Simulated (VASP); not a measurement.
## Sr15SnO16 (a cell with a defect): relaxation of the atoms with PBEsol

The system is Sr15SnO16 (a cell with a defect).

```xyz
64
Lattice="10.2455 0.0000 0.0000 0.0000 10.2455 0.0000 0.0000 0.0000 10.2455" Properties=species:S:1:pos:R:3 pbc="T T T"
O     2.5622    0.0160    0.0051
O     2.5441    0.0092    5.1051
O     2.5644    5.1417   10.2227
O     2.5735    5.1313    5.0996
O     7.6675    0.0093   10.2320
O     7.7308   10.2317    5.1353
O     7.6874    5.0759    0.0123
O     7.6885    5.1179    5.0936
O    10.2265    2.5552   10.2035
O     0.0120    2.6136    5.1052
O     0.0138    7.6976   10.2140
O     0.0220    7.7066    5.1266
O     5.1401    2.5785   10.2348
O     5.1431    2.5842    5.0787
O     5.1039    7.6557   10.2366
O     5.1361    7.6843    5.1456
O    10.2155   10.2429    2.5667
O    10.2249    0.0184    7.6695
O     0.0085    5.1222    2.5860
O     0.0412    5.1098    7.6895
O     5.1136   10.2133    2.5478
O     5.1480    0.0080    7.6797
O     5.1298    5.1580    2.5535
O     5.1417    5.1336    7.6780
O     2.5594    2.5889    2.5433
O     2.6055    2.5932    7.6773
O     2.5599    7.6783    2.5735
O     2.5779    7.6785    7.6923
O     7.6829    2.5432    2.5395
O     7.6664    2.5603    7.7302
O     7.7291    7.7028    2.5431
O     7.6966    7.6828    7.6818
Sr    0.0204   10.2236   10.2181
Sr   10.2296    0.0261    5.0880
Sr   10.2300    5.1744    0.0078
Sr   10.2327    5.1344    5.1164
Sr    5.1288   10.2224   10.2383
Sr    5.1195    0.0128    5.1310
Sr    5.1272    5.1419   10.2162
Sr    2.5536    2.5341    5.1377
Sr    2.6077    7.7008    0.0133
Sr    2.5394    7.6815    5.1141
Sr    7.6832    2.5598   10.2147
Sr    7.6779    2.5578    5.1237
Sr    7.6962    7.7142   10.2241
Sr    7.6890    7.6654    5.1489
Sr    2.5668   10.2279    2.5439
Sr    2.5829    0.0279    7.6525
Sr    2.5871    5.1252    2.5393
Sr    2.5504    5.0902    7.6717
Sr    7.6716    0.0136    2.5570
Sr    7.6715    0.0189    7.6950
Sr    7.7017    5.1328    2.5672
Sr    7.6839    5.1239    7.6888
Sr    0.0049    2.5568    2.5335
Sr   10.2334    2.5803    7.6803
Sr    0.0039    7.6492    2.5644
Sr   10.2402    7.7006    7.6818
Sr    5.0799    2.5468    2.5664
Sr    5.1326    2.5571    7.7006
Sr    5.0985    7.7144    2.5767
Sr    5.1439    7.7146    7.6806
Sn    5.1286    5.1550    5.1261
Sn    2.5767    2.5349    0.0090
```

```yaml
Program: VASP 6.6.1
Task: relaxation of the atoms
Functional: PBEsol
Potentials_or_basis: VASP PAW PBE potentials, release 64 (O, Sr_sv, Sn_d)
Cutoff: 520 eV
k_mesh: 1 × 1 × 1, shifted
Occupations: fermi-dirac, width 0.05 eV
Spin: no spin polarisation
Dipole_correction: no
Further_INCAR_settings: LREAL = Auto; ALGO = Normal; EDIFF = 1e-07; ISYM = -1; IBRION = 2; EDIFFG = -0.03; NSW = 100
```

```json
{
  "Energy gained by relaxing": "5.1 meV/atom",
  "Ionic steps": "8",
  "Pressure after relaxing": "0.4 GPa",
  "Largest force after relaxing": "0.025 eV/Å",
  "Band gap on the k mesh": "2.66 eV"
}
```

Forces on the atoms (eV/Å):
```
O    0.003  0.015  0.004
O    0.012 -0.001  0.002
O    0.002  0.005  0.004
O    0.011 -0.001 -0.004
O    0.005  0.010  0.003
O    0.001  0.000 -0.003
O   -0.008  0.000 -0.008
O    0.024 -0.006 -0.003
O   -0.017 -0.005  0.004
O    0.004  0.006  0.002
O   -0.004  0.006 -0.002
O    0.000 -0.014  0.000
O   -0.018  0.006  0.001
O    0.002  0.009  0.001
O   -0.007 -0.006 -0.007
O   -0.008  0.005 -0.003
O    0.001  0.001  0.006
O    0.003 -0.008  0.011
O    0.001 -0.001  0.015
O   -0.006 -0.003 -0.007
O    0.012  0.001  0.004
O   -0.003 -0.004 -0.006
O    0.001  0.002 -0.012
O    0.000 -0.005 -0.004
O    0.007  0.008 -0.011
O    0.002 -0.007 -0.008
O   -0.002  0.004 -0.006
O   -0.006  0.004  0.002
O    0.005  0.001 -0.005
O   -0.005  0.003  0.006
O    0.001  0.009 -0.010
O   -0.005 -0.002 -0.001
Sr   0.003  0.004  0.001
Sr   0.000 -0.022  0.000
Sr   0.004 -0.004  0.003
Sr   0.001 -0.005  0.001
Sr   0.016 -0.004 -0.001
Sr   0.005 -0.006  0.001
Sr  -0.001  0.004 -0.007
Sr  -0.007 -0.002  0.004
Sr  -0.006  0.005 -0.004
Sr   0.001  0.001 -0.008
Sr   0.001  0.010 -0.004
Sr   0.003  0.003  0.010
Sr  -0.003  0.010 -0.001
Sr  -0.015  0.001 -0.001
Sr   0.003 -0.005  0.002
Sr  -0.001 -0.003  0.007
Sr  -0.002 -0.008  0.003
Sr  -0.008 -0.006  0.007
Sr  -0.001  0.000 -0.003
Sr   0.003 -0.004 -0.003
Sr  -0.007 -0.005  0.001
Sr  -0.007  0.000 -0.012
Sr   0.004  0.005  0.003
Sr   0.000  0.000  0.008
Sr   0.003  0.008  0.002
Sr  -0.007  0.005  0.004
Sr   0.011  0.008  0.008
Sr  -0.010 -0.005  0.001
Sr   0.004 -0.001  0.000
Sr  -0.002 -0.002 -0.005
Sn  -0.006 -0.009  0.004
Sn   0.011 -0.006  0.014
```

Step by step:
```tsv
step	energy change (eV)	largest force (eV/Å)	pressure (GPa)
1	0.0000	0.5884	0.46
2	-0.2231	0.2728	0.40
3	-0.2684	0.2080	0.39
4	-0.3017	0.1354	0.37
5	-0.3195	0.0672	0.36
6	-0.3236	0.0356	0.35
7	-0.3246	0.0394	0.35
8	-0.3259	0.0247	0.35
```

Final structure:
```
CELL_PARAMETERS angstrom
10.24549 0.00000 0.00000
0.00000 10.24549 0.00000
0.00000 0.00000 10.24549
ATOMIC_POSITIONS crystal
O 0.25047 0.99935 0.99963
O 0.25022 0.00081 0.49928
O 0.25065 0.50437 0.99946
O 0.24907 0.50061 0.49961
O 0.75008 0.00023 0.99954
O 0.75005 0.00041 0.49955
O 0.75028 0.50009 0.99967
O 0.75371 0.50036 0.49966
O 0.99669 0.25035 0.99957
O 0.00044 0.25071 0.49912
O 0.00073 0.75051 0.99954
O 0.00058 0.75064 0.49951
O 0.50141 0.25000 0.99944
O 0.50013 0.24799 0.49948
O 0.50046 0.75040 0.99971
O 0.50030 0.75276 0.49974
O 0.00038 0.00065 0.24890
O 0.00072 0.00108 0.74957
O 0.00083 0.50008 0.24907
O 0.00112 0.50033 0.74964
O 0.49966 0.00062 0.24933
O 0.50013 0.00090 0.74971
O 0.49999 0.50000 0.24610
O 0.50015 0.50016 0.75180
O 0.25043 0.25022 0.25100
O 0.25098 0.25086 0.74523
O 0.25069 0.75006 0.24985
O 0.25106 0.75040 0.74939
O 0.74955 0.25049 0.24964
O 0.75010 0.25074 0.74923
O 0.75007 0.74979 0.25018
O 0.75043 0.75012 0.74938
Sr 0.00086 0.00139 0.99937
Sr 0.00030 0.00107 0.49940
Sr 0.00147 0.49944 0.99943
Sr 0.00077 0.50043 0.49939
Sr 0.49958 0.00088 0.99955
Sr 0.50025 0.00055 0.49945
Sr 0.49939 0.49965 0.99952
Sr 0.25125 0.25142 0.49907
Sr 0.25062 0.75058 0.99949
Sr 0.25119 0.74985 0.49975
Sr 0.75002 0.25035 0.99947
Sr 0.74953 0.25142 0.49934
Sr 0.75047 0.74996 0.99957
Sr 0.74986 0.74934 0.49970
Sr 0.25023 0.00097 0.24903
Sr 0.25057 0.00178 0.74980
Sr 0.25129 0.49994 0.24897
Sr 0.25136 0.49963 0.74983
Sr 0.75010 0.00029 0.24958
Sr 0.75029 0.00064 0.74947
Sr 0.74950 0.50028 0.25035
Sr 0.74994 0.50025 0.74886
Sr 0.00078 0.25049 0.24836
Sr 0.00156 0.25070 0.75022
Sr 0.00044 0.75020 0.24945
Sr 0.00085 0.75043 0.74946
Sr 0.49945 0.25110 0.24951
Sr 0.49965 0.25121 0.74919
Sr 0.50027 0.74937 0.25042
Sr 0.50050 0.74970 0.74888
Sn 0.49971 0.50028 0.50004
Sn 0.25128 0.24938 0.00018
```

Levels at points of the mesh, in eV from the valence-band top:
| k point | band 258 | band 259 | band 260 | band 261 | band 262 | band 263 |
| --- | --- | --- | --- | --- | --- | --- |
| (0.25, 0.25, 0.25) | -1.29 | -0.05 | 0.00 | 2.66 | 2.67 | 2.68 |

Run time: 21 min on 8 MPI ranks on Intel(R) Xeon(R) Platinum 8375C CPU @ 2.90GHz (Ice Lake), on a shared host, peak memory 0.37 GiB a rank.

Caveat: the PAW data sets were made with another functional, which shifts forces and pressure a little; spin-orbit coupling is left out, which moves the levels of the heavy elements.
